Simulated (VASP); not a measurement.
Set up this calculation in VASP 6.6.1, as the native input.

```
Task                   : single point
Functional             : r2SCAN
Potentials or basis    : VASP PAW PBE potentials, release 64 (Ir)
Cutoff                 : 550 eV
k mesh                 : 14 × 14 × 14
Occupations            : fermi-dirac, width 0.1 eV
Spin                   : no spin polarisation
Dipole correction      : no
Further INCAR settings : ALGO = Normal; EDIFF = 1e-06; NBANDS = 10
```

Ir:

```
CELL_PARAMETERS angstrom
2.58691 0.00000 0.00000
0.00000 2.58691 0.00000
0.00000 0.00000 2.58691
ATOMIC_POSITIONS crystal
Ir 0.00000 0.00000 0.00000
```

This isn't the form of Ir at room conditions, which is fcc.

The input as run:

POSCAR

```
Ir
1.0
    2.5869079844      0.0000000000      0.0000000000
    0.0000000000      2.5869079844      0.0000000000
    0.0000000000      0.0000000000      2.5869079844
Ir
1
Direct
    0.0000000000      0.0000000000      0.0000000000
```

INCAR.step1

```
PREC = Accurate ; ENCUT = 550
ISMEAR = -1 ; SIGMA = 0.1
LREAL = F ; LASPH = T
NELM = 120 ; NBANDS = 10
GGA = PE ; ALGO = Normal
EDIFF = 1E-5 ; LWAVE = T
LCHARG = F ; GGA_COMPAT = F
```

INCAR.step2

```
PREC = Accurate ; ENCUT = 550
EDIFF = 1E-6 ; ISMEAR = -1
SIGMA = 0.1 ; LREAL = F
LASPH = T ; NELM = 120
ALGO = Normal ; ISIF = 2
LWAVE = F ; LCHARG = F
METAGGA = R2SCAN ; LMIXTAU = T
NBANDS = 10 ; ISTART = 1
GGA_COMPAT = F
```

KPOINTS

```
regular mesh
0
Gamma
  14 14 14
```

Potentials or basis: VASP PAW PBE potentials, release 64 (Ir).

Launch:

```bash
$ cat potpaw_PBE.64/Ir/POTCAR > POTCAR
$ cp INCAR.step1 INCAR
$ mpirun -np 1 vasp_std > vasp.out
$ cp INCAR.step2 INCAR
$ mpirun -np 1 vasp_std > vasp.out
```

It gave:

| Quantity | Value |
| --- | --- |
| Pressure | -8.5 GPa |
| Band gap on the k mesh | zero (an odd number of electrons rules out a gap without spin polarisation) |

Caveat: the cell stands under tension; the PAW data sets were made with another functional, which shifts forces and pressure a little; spin-orbit coupling is left out, which moves the levels of the heavy elements.

Wall time 50 s on 1 thread of Intel Xeon 8481C, with other jobs on the host, peak memory 0.15 GiB.
